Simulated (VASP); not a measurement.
Ba: relaxation of the atoms with PBE

System: Ba, a slab with vacuum.

```
Ba
1.0
     5.02499    0.00000    0.00000
     0.00000    5.02499    0.00000
     0.00000    0.00000   24.53750
Ba
4
Direct
  0.25000 0.25000 0.34641
  0.75000 0.75000 0.44880
  0.25000 0.25000 0.55120
  0.75000 0.75000 0.65359
```

* Program: VASP 6.6.1
* Task: relaxation of the atoms
* Functional: PBE
* Potentials or basis: VASP PAW PBE potentials, release 64 (Ba_sv)
* Cutoff: 520 eV
* k mesh: 7 × 7 × 1
* Occupations: fermi-dirac, width 0.05 eV
* Spin: no spin polarisation
* Dipole correction: yes
* Further INCAR settings: ALGO = Normal; EDIFF = 1e-07; IBRION = 2; EDIFFG = -0.01; NSW = 60

```
Energy gained by relaxing    : 5.2 meV/atom
Ionic steps                  : 9
Largest force after relaxing : 0.007 eV/Å
Band gap on the k mesh       : zero (bands 20 and 21 overlap by 0.51 eV)
```

Forces on the atoms (eV/Å):
```
Ba   0.000  0.000  0.007
Ba   0.000  0.000 -0.002
Ba   0.000  0.000  0.002
Ba   0.000  0.000 -0.007
```

The path:
| step | energy change (eV) | largest force (eV/Å) | pressure (GPa) |
| --- | --- | --- | --- |
| 1 | 0.0000 | 0.1984 | -0.16 |
| 2 | -0.0042 | 0.1777 | -0.17 |
| 3 | -0.0140 | 0.1157 | -0.18 |
| 4 | -0.0206 | 0.0182 | -0.21 |
| 5 | -0.0207 | 0.0108 | -0.20 |
| 6 | -0.0207 | 0.0127 | -0.20 |
| 7 | -0.0207 | 0.0123 | -0.20 |
| 8 | -0.0208 | 0.0105 | -0.20 |
| 9 | -0.0209 | 0.0067 | -0.19 |

Final structure:
```xyz
4
Lattice="5.0250 0.0000 0.0000 0.0000 5.0250 0.0000 0.0000 0.0000 24.5375" Properties=species:S:1:pos:R:3 pbc="T T T"
Ba    1.2562    1.2562    8.4769
Ba    3.7687    3.7687   11.1098
Ba    1.2562    1.2562   13.4277
Ba    3.7687    3.7687   16.0606
```

Levels at points of the mesh, in eV from the Fermi level:
```csv
k point,band 17,band 18,band 19,band 20,band 21,band 22,band 23,band 24
"(0.00, 0.00, 0.00)",-2.48,-1.76,-0.84,-0.41,-0.39,0.17,0.64,0.68
```

Wall time 17 min on 2 MPI ranks on Intel(R) Xeon(R) Platinum 8175M CPU @ 2.50GHz (Skylake/Cascade Lake), on a shared host, peak memory 0.75 GiB a rank.

Caveat: spin-orbit coupling is left out, which moves the levels of the heavy elements.
